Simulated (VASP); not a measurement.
Wanted: the native input for a VASP 6.6.1 run.

```
Task                   : single point
Functional             : PBE
Potentials or basis    : VASP PAW PBE potentials, release 64 (Ga_d, Rb_sv, I)
Cutoff                 : 500 eV
k mesh                 : 3 × 3 × 3
Occupations            : fermi-dirac, width 0.0309 eV
Spin                   : no spin polarisation
Dipole correction      : no
Further INCAR settings : ALGO = Normal; EDIFF = 1e-06; NBANDS = 30
```

The structure of RbGaI3 lies in POSCAR:

```
RbGaI3
1.0
    5.9741110000      0.0000000000      0.0000000000
    0.0000000000      5.9741110000      0.0000000000
    0.0000000000      0.0000000000      5.9741110000
Ga Rb I
1 1 3
Direct
    0.0000000000      0.0000000000      0.0000000000
    0.5000000000      0.5000000000      0.5000000000
    0.5000000000      0.0000000000      0.0000000000
    0.0000000000      0.5000000000      0.0000000000
    0.0000000000      0.0000000000      0.5000000000
```

One way to write it, as run:

INCAR

```
PREC = Accurate ; ENCUT = 500
EDIFF = 1E-6 ; ISMEAR = -1
SIGMA = 0.0309 ; LREAL = F
LASPH = T ; NELM = 120
ALGO = Normal ; ISIF = 2
LWAVE = F ; LCHARG = T
GGA = PE ; LELF = T
LVHAR = T ; NBANDS = 30
GGA_COMPAT = F
```

KPOINTS

```
regular mesh
0
Gamma
  3 3 3
```

Potentials or basis: VASP PAW PBE potentials, release 64 (Ga_d, Rb_sv, I).

The run is started by

```sh
$ cat potpaw_PBE.64/Ga_d/POTCAR potpaw_PBE.64/Rb_sv/POTCAR potpaw_PBE.64/I/POTCAR > POTCAR
$ mpirun -np 1 vasp_std > vasp.out
```

It gave:

- Pressure: -0.5 GPa
- Band gap on the k mesh: zero (an odd number of electrons rules out a gap without spin polarisation)

Caveat: spin-orbit coupling is left out, which moves the levels of the heavy elements; an odd number of electrons without spin polarisation forces a metal; a magnetic or distorted state may lie lower.

Wall time 39 s on 1 thread of Intel Xeon 8481C, on a shared host, peak memory 0.32 GiB.
